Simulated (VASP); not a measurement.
Set up this calculation in VASP 6.6.1, as the native input.

* Task: single point
* Functional: PBE
* Potentials or basis: VASP PAW PBE potentials, release 64 (Se)
* Cutoff: 520 eV
* k mesh: 14 × 14 × 8
* Occupations: fermi-dirac, width 0.08 eV
* Spin: no spin polarisation
* Dipole correction: no
* Further INCAR settings: ALGO = Normal; EDIFF = 1e-07; NBANDS = 13

The structure of Se lies in POSCAR:

```
Se
1.0
    3.5200158345      0.0000000000      0.0000000000
   -1.7600079173      3.0484231344      0.0000000000
    0.0000000000      0.0000000000      3.8260355059
Se
2
Direct
    0.3333333333      0.6666666667      0.2500000000
    0.6666666667      0.3333333333      0.7500000000
```

This isn't the form of Se at room conditions, which is trigonal, of chains.

One way to write it, as run:

INCAR

```
PREC = Accurate
ENCUT = 520
EDIFF = 1E-7
ISMEAR = -1
SIGMA = 0.08
LREAL = F
LASPH = T
NELM = 80
ALGO = Normal
ISIF = 2
LWAVE = F
LCHARG = F
GGA = PE
NBANDS = 13
```

KPOINTS

```
Automatic mesh
0
Gamma
  14 14 8
```

Potentials or basis: VASP PAW PBE potentials, release 64 (Se).

Run with:

```bash
$ cat potpaw_PBE.64/Se/POTCAR > POTCAR
$ mpirun -np 1 vasp_std > vasp.out
```

It gave:

```
Pressure               : 5.6 GPa
Band gap on the k mesh : zero (bands 6 and 7 overlap by 2.50 eV)
```

Caveat: the cell stands under pressure.

It took 57 s on 1 thread of Intel(R) Xeon(R) Platinum 8488C (Sapphire Rapids), on a shared host, peak memory 0.18 GiB.
